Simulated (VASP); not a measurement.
Runs of VASP 6.6.1 on WC. The structure is that of space group P-6m2 (No. 187), or close to it. The cells are those of the table. 

| task | cell | cutoff (eV) | gap on the mesh (eV) | pressure (GPa) |
| --- | --- | --- | --- | --- |
| single point | a = 2.881, b = 2.881, c = 2.814 Å, angles 90.0, 90.0, 120.0°, 2 atoms | 520 | none | 8.4 |
| single point | a = 2.894, b = 2.894, c = 2.824 Å, angles 90.0, 90.0, 120.0°, 2 atoms | 520 | none | 3.3 |
| single point | a = 2.874, b = 2.874, c = 2.809 Å, angles 90.0, 90.0, 120.0°, 2 atoms | 520 | none | 11.4 |
| single point | a = 2.899, b = 2.899, c = 2.827 Å, angles 90.0, 90.0, 120.0°, 2 atoms | 520 | none | (a) |
| single point | a = 2.896, b = 2.896, c = 2.825 Å, angles 90.0, 90.0, 120.0°, 2 atoms | 520 | none | 2.3 |
| relaxation of cell and atoms | relaxed to 1 GPa from a = 2.899, b = 2.899, c = 2.827 Å, angles 90.0, 90.0, 120.0°, 2 atoms | 600 | none | 1.0 |
| single point | a = 2.889, b = 2.889, c = 2.820 Å, angles 90.0, 90.0, 120.0°, 2 atoms | 520 | none | (b) |
| single point | a = 2.863, b = 2.863, c = 2.801 Å, angles 90.0, 90.0, 120.0°, 2 atoms | 520 | none | 16.5 |

Alike in all rows: level PBEsol; potentials or basis VASP PAW PBE potentials, release 64 (W_sv, C); no spin polarisation; k mesh 18 × 18 × 16; smearing fermi-dirac 0.08 eV.

Q: Estimate the missing entries.

A: (a) 1.3; (b) 5.3.

Caveats: the PAW data sets were made with another functional, which shifts forces and pressure a little; spin-orbit coupling is left out, which moves the levels of the heavy elements; the cell stands under pressure (at least some runs); the cell is relaxed towards a set pressure, so the run minimises the enthalpy, not the energy (at least some runs).

A k mesh can miss the band edges, and the runs leave out spin-orbit coupling on W.

A gap of «none» marks levels without a gap at the run's occupations.

Wall time of the runs with 2 atoms in the input: PBEsol single point (7 runs), 68 to 82 s each; PBEsol cell relaxation, 2.7 min. They ran on one MPI rank of AMD EPYC 7R13 (Zen 3). Launch command: `mpirun -np 1 vasp_std > vasp.out`. This isn't a like-for-like benchmark. The hosts were shared, so the times are rough.
